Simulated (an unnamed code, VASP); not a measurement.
# One calculation of In2SbAs, two programs

Contents of INCAR:

```
  PREC = Accurate
  ENCUT = 500
  EDIFF = 1E-6
  ISMEAR = 0
  SIGMA = 0.1
  LREAL = F
  LASPH = T
  NELM = 120
  ALGO = Normal
  ISIF = 2
  LWAVE = F
  LCHARG = F
  GGA = PS
  NBANDS = 86
  GGA_COMPAT = F
```

File KPOINTS:

```
regular mesh
0
Gamma
  4 4 2
```

POSCAR

```
In2SbAs
1.0
   -3.1850861800     -6.3701723700     -3.1850861800
   -6.3701723700      3.1850861800      3.1850861800
    0.0000000000      6.3701723700     -6.3701723700
In Sb As
8 4 4
Direct
    0.6250000000      0.4375000000      0.6562500000
    0.1250000000      0.1875000000      0.7812500000
    0.6250000000      0.4375000000      0.1562500000
    0.1250000000      0.1875000000      0.2812500000
    0.6250000000      0.9375000000      0.9062500000
    0.6250000000      0.9375000000      0.4062500000
    0.1250000000      0.6875000000      0.5312500000
    0.1250000000      0.6875000000      0.0312500000
    0.5000000000      0.2500000000      0.8750000000
    0.5000000000      0.2500000000      0.3750000000
    0.0000000000      0.0000000000      0.5000000000
    0.0000000000      0.0000000000      0.0000000000
    0.5000000000      0.7500000000      0.6250000000
    0.0000000000      0.5000000000      0.7500000000
    0.5000000000      0.7500000000      0.1250000000
    0.0000000000      0.5000000000      0.2500000000
```

Input for the unnamed code:

```yaml
crystal:
  lattice:
    - [-3.18508618, -6.37017237, -3.18508618]
    - [-6.37017237, 3.18508618, 3.18508618]
    - [0.0, 6.37017237, -6.37017237]
  atoms:
    - { symbol: In, position: [0.625, 0.4375, 0.65625] }
    - { symbol: In, position: [0.125, 0.1875, 0.78125] }
    - { symbol: In, position: [0.625, 0.4375, 0.15625] }
    - { symbol: In, position: [0.125, 0.1875, 0.28125] }
    - { symbol: In, position: [0.625, 0.9375, 0.90625] }
    - { symbol: In, position: [0.625, 0.9375, 0.40625] }
    - { symbol: In, position: [0.125, 0.6875, 0.53125] }
    - { symbol: In, position: [0.125, 0.6875, 0.03125] }
    - { symbol: Sb, position: [0.5, 0.25, 0.875] }
    - { symbol: Sb, position: [0.5, 0.25, 0.375] }
    - { symbol: Sb, position: [0.0, 0.0, 0.5] }
    - { symbol: Sb, position: [0.0, 0.0, 0.0] }
    - { symbol: As, position: [0.5, 0.75, 0.625] }
    - { symbol: As, position: [0.0, 0.5, 0.75] }
    - { symbol: As, position: [0.5, 0.75, 0.125] }
    - { symbol: As, position: [0.0, 0.5, 0.25] }
basis:
  ecutwfc: 420
kpoints:
  mp_grid: { grid: [4, 4, 2] }
hamiltonian:
  xc: pbesol
  pseudopotentials: { kind: paw }
scf:
  occupations: { method: gaussian, width: 0.1 }
output:
  forces: true
  stress: true
  eigenvalues: true
```

Alike in both runs: task single point; functional PBEsol; k mesh 4 × 4 × 2; occupations gaussian, width 0.1 eV; no spin polarisation.

|  | VASP | unnamed code |
| --- | --- | --- |
| version | VASP 6.6.1 | unnamed code |
| potentials or method | VASP PAW PBE potentials, release 64 (In_d, Sb, As), cutoff 500 eV | scalar-relativistic, plane waves, PAW |
| valence electrons in the cell | 144 | 224 |

```tsv
	VASP	unnamed code	unnamed code less VASP
pressure (GPa)	-0.9	-0.9	-0.04
traceless stress, the component that is largest in VASP (GPa)	-0.27	-0.27	+0.001
rms of the force components (eV/Å)	0.395	0.395	+0.0004
```

VASP's potentials were made for PBE, not for PBEsol. Atom by atom the forces differ by 0.001 eV/Å (rms over components). VASP's potentials hold 144 valence electrons a cell and the unnamed code's 224, so a difference there can come from the potentials and not from the codes.

The k mesh is coarse, so the values compare programs but aren't converged. Neither program's run includes spin-orbit coupling.

Cost of the runs:

|  | unnamed code | VASP |
| --- | --- | --- |
| wall time | 64 s | not given |
| run on | 4 threads | 1 core |
| processor | Intel Xeon at 2.5 GHz (Skylake/Cascade Lake) | Intel Xeon 8259CL |
| launch command | `dft run input.yaml --threads 4 --pin off --max-ram 10240MiB --backend cpu --events-out ev --progress --plain --runs-dir out` | `mpirun -np 1 vasp_std > vasp.out` |

Each time is that of a single run on a shared host, so it is rough. A run may also have computed things that aren't shown. The unnamed code was a development build.
